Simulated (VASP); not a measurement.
Input of a VASP 6.6.1 run:

File POSCAR:

```
BeBr2
1.0
    0.0000000000      3.2781147653      3.2440338244
    3.2781147653      0.0000000000      3.2440338244
    3.2781147653      3.2781147653      0.0000000000
Be Br
1 2
Direct
    0.0000000000      0.0000000000      0.0000000000
    0.2500000000      0.2500000000      0.2500000000
    0.7500000000      0.7500000000      0.7500000000
```

INCAR.step1

```
PREC = Accurate ; ENCUT = 520
EDIFF = 1E-5 ; ISMEAR = -1
SIGMA = 0.02 ; LREAL = F
LASPH = T ; NELM = 100
ALGO = Normal ; ISIF = 2
LWAVE = T ; LCHARG = F
GGA = PE ; NBANDS = 15
```

File INCAR.step2:

```
PREC = Accurate ; ENCUT = 520
EDIFF = 1E-6 ; ISMEAR = -1
SIGMA = 0.02 ; LREAL = F
LASPH = T ; NELM = 100
ALGO = Normal ; ISIF = 2
LWAVE = F ; LCHARG = F
GGA = PE ; LHFCALC = T
HFSCREEN = 0.2079 ; PRECFOCK = Normal
ISTART = 1 ; NBANDS = 15
```

KPOINTS

```
regular mesh
0
Gamma
  6 6 6
```

Potentials or basis: VASP PAW PBE potentials, release 64 (Be, Br).

Command:

```sh
$ cat potpaw_PBE.64/Be/POTCAR potpaw_PBE.64/Br/POTCAR > POTCAR
$ cp INCAR.step1 INCAR
$ mpirun -np 1 vasp_std > vasp.out
$ cp INCAR.step2 INCAR
$ mpirun -np 1 vasp_std > vasp.out
```

Question: Estimate the pressure.

Answer: -2.2 GPa.

Question: Estimate the band gap on the k mesh.

Answer: 0.94 eV (least direct gap 1.74 eV).

Stress tensor (GPa, compression positive):
```
-2.83  0.00  0.00
 0.00 -2.83  0.00
 0.00  0.00 -0.99
```

Caveat: the cell differs from its parent crystal (epitaxial xy strain +1.2%); the structure was generated, so it needn't be the stable form of BeBr2; the PAW data sets were made with another functional, which shifts forces and pressure a little. A k mesh can miss the band edges.

Time and hardware: the HSE06 single point behind this (3 atoms in its input) took 81 min of wall time on one MPI rank of AMD EPYC 9R45 (Zen 5). The host was shared with other jobs.
